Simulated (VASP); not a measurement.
A run of VASP 6.6.1 is set up as follows.

Contents of INCAR:

```
PREC = Accurate ; ENCUT = 520
EDIFF = 1E-7 ; ISMEAR = -1
SIGMA = 0.05 ; LREAL = F
LASPH = T ; NELM = 100
ALGO = Normal ; ISIF = 2
LWAVE = F ; LCHARG = F
GGA = RP ; IVDW = 12
NBANDS = 21
```

File KPOINTS:

```
regular mesh
0
Gamma
  9 9 9
```

POSCAR

```
Sn
1.0
   -2.7391457547      2.7391457547      1.4593321576
    2.7391457547     -2.7391457547      1.4593321576
    2.7391457547      2.7391457547     -1.4593321576
Sn
2
Direct
    0.0000000000      0.0000000000      0.0000000000
    0.7500000000      0.2500000000      0.5000000000
```

Potentials or basis: VASP PAW PBE potentials, release 64 (Sn_d).

Command:

```console
$ cat potpaw_PBE.64/Sn_d/POTCAR > POTCAR
$ mpirun -np 1 vasp_std > vasp.out
```

Question: Predict the dispersion energy per atom.

Answer: -2.697 eV.

Question: Predict the band gap on the k mesh.

Answer: Zero (bands 14 and 15 overlap by 5.18 eV).

Question: Predict the pressure.

Answer: -0.1 GPa.

Caveat: the dispersion term is far too large for a dense solid, which distorts pressure and volume; the PAW data sets were made with another functional, which shifts forces and pressure a little; spin-orbit coupling is left out, which moves the levels of the heavy elements.

Run time: the RPBE+D3(BJ) single point behind this (2 atoms in its input) took 22 s on one MPI rank of Intel Xeon 6975P-C (Granite Rapids). The host was shared with other jobs, which can slow a run.
